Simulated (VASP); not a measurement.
Write the native input for VASP 6.6.1 that does the following.

| Property | Result |
| --- | --- |
| Task | single point |
| Functional | PBE |
| Potentials or basis | VASP PAW PBE potentials, release 64 (Ta_pv, As) |
| Cutoff | 400 eV |
| k mesh | 1 × 1 × 1, shifted |
| Occupations | fermi-dirac, width 0.05 eV |
| Spin | no spin polarisation |
| Dipole correction | no |
| Further INCAR settings | ALGO = Normal; EDIFF = 1e-06; NBANDS = 114; ISYM = 0 |

The structure of TaAs lies in POSCAR:

```
TaAs
1.0
    8.0324730000      0.1240300000      0.1861520000
    0.1240300000      7.6310770000     -0.3940740000
    0.1861520000     -0.3940740000      7.7403990000
Ta As
12 12
Direct
    0.6512954036      0.5705480397      0.3461106083
    0.4503885824      0.2361269348      0.3328626535
    0.5651610759      0.7034805920      0.7594880505
    0.8488505607      0.0656087270      0.8315803183
    0.1688638255      0.6317727051      0.0019345073
    0.8635601870      0.8077393583      0.5207260794
    0.4741241829      0.4078584967     -0.0002760498
    0.2792264107      0.6005640663      0.3934872258
    0.1315648944      0.2183805387      0.2185622504
    0.7938606017      0.7424293082      0.0386063236
    0.2289194735      0.3545027557      0.7240993005
    0.5606659665      0.3582712846      0.6575291929
    0.9174635272      0.3953312820      0.9205490711
    0.7833558469      0.2459656385      0.2361951116
    0.0343227013      0.8947614087      0.2020261446
    0.9782244196      0.5475982969      0.2787622213
    0.4671068205      0.7323181232      0.1610439802
    0.8330765619      0.5360866566      0.6557500388
    0.1994577499      0.0491707764      0.8715208952
    0.9494988133      0.1815884440      0.5499645666
    0.5023074517      0.0553123573      0.0367901739
    0.2617950569      0.0414734697      0.4895747548
    0.1435143696      0.6812535913      0.6881517142
    0.6008694843      0.0112619251      0.5853886829
```

The input as run:

INCAR

```
PREC     = Accurate       # precision mode
ENCUT    = 400            # plane-wave cutoff, eV
EDIFF    = 1E-6           # SCF threshold, eV
ISMEAR   = -1             # smearing method
SIGMA    = 0.05           # smearing width, eV
LREAL    = False          # projectors in reciprocal space
LASPH    = True           # aspherical terms in the spheres
NELM     = 120            # most SCF steps
ALGO     = Normal         # electronic algorithm
ISIF     = 2              # what is computed and relaxed
LWAVE    = False          # write WAVECAR
LCHARG   = False          # write CHGCAR
GGA      = PE             # functional
ISYM     = 0            
NBANDS   = 114            # bands
GGA_COMPAT= False
```

KPOINTS

```
Automatic mesh
0
Gamma
  1 1 1
  0.25 0.25 0.25
```

Potentials or basis: VASP PAW PBE potentials, release 64 (Ta_pv, As).

Run with:

```console
$ cat potpaw_PBE.64/Ta_pv/POTCAR potpaw_PBE.64/As/POTCAR > POTCAR
$ mpirun -np 1 vasp_std > vasp.out
```

Results of the run:

```json
{
 "Pressure": "-1.9 GPa",
 "Largest force": "2.226 eV/Å"
}
```

Caveat: the k points lie up to 0.83 Å⁻¹ apart, too coarse for converged energies, forces and pressures; the atoms stand as in a frame of molecular dynamics.

Run time: 4 min on 1 thread of Intel(R) Xeon(R) Processor (Emerald Rapids), with other jobs on the host, peak memory 0.34 GiB.
